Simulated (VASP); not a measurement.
Ge: single point with PBE

Ge:

```
Ge
1.0
     0.00000    2.85230    2.85230
     2.85230    0.00000    2.85230
     2.85230    2.85230    0.00000
Ge
2
Direct
  0.50000 0.50000 0.50000
  0.75000 0.75000 0.75000
```

| Quantity | Value |
| --- | --- |
| Program | VASP 6.6.1 |
| Task | single point |
| Functional | PBE |
| Potentials or basis | VASP PAW PBE potentials, release 64 (Ge_d) |
| Cutoff | 500 eV |
| k mesh | 6 × 6 × 6 |
| Occupations | gaussian, width 0.05 eV |
| Spin | no spin polarisation |

```json
{"Pressure": "1.8 GPa", "Band gap on the k mesh": "zero (filled and empty bands touch)"}
```

Levels at points of the mesh, in eV from the Fermi level:
```csv
k point,band 11,band 12,band 13,band 14,band 15,band 16,band 17,band 18
"(0.00, 0.00, 0.00)",-12.60,-0.20,-0.01,-0.01,-0.01,2.53,2.53,2.53
"(0.50, 0.00, 0.00)",-10.57,-7.50,-1.38,-1.38,0.09,3.72,3.72,7.10
"(0.50, 0.50, 0.00)",-8.81,-8.81,-3.00,-3.00,0.77,0.77,9.30,9.30
```

Run time: 23 s on 1 thread of Intel Xeon 8481C, with other jobs on the host, peak memory 0.16 GiB.

Caveat: semilocal functionals underestimate gaps, and a narrow one can read as zero.
